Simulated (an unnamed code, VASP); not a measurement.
Two plane-wave programs on BSbH2

```xyz
4
Lattice="3.7316 0.0000 0.0000 -1.8658 3.2317 0.0000 0.0000 0.0000 32.0000" Properties=species:S:1:pos:R:3 pbc="T T T"
B     0.0000    2.1545   16.3076
Sb    1.8658    1.0772   15.6718
H     0.0000    2.1545   17.5146
H     1.8658    1.0772   13.9560
```

Alike in both runs: task single point; functional r2SCAN; k mesh 9 × 9 × 1; occupations gaussian, width 0.02 eV; no spin polarisation.

|  | VASP | unnamed code |
| --- | --- | --- |
| version | VASP 6.6.1 | unnamed code |
| potentials or method | VASP PAW PBE potentials, release 64 (B, Sb_d_GW, H) | scalar-relativistic, plane waves, PAW |
| plane-wave cutoff (eV) | 460 | 500 |
| valence electrons in the cell | 20 | 20 |

The unnamed code gave:

```
gap on the k mesh at the Fermi level (eV) : 2.92
least direct gap on the mesh (eV)         : 2.92
rms of the force components (eV/Å)        : 0.078
```

Problem. Which values does VASP return?

Solution. gap on the k mesh at the Fermi level (eV): 2.92; least direct gap on the mesh (eV): 2.92; rms of the force components (eV/Å): 0.064.

VASP's potentials were made for PBE, not for r2SCAN. Atom by atom the forces differ by 0.014 eV/Å (rms over components). The functional is the same, so the differences come from potentials, cutoffs and numerics.

Spin-orbit coupling is off throughout.
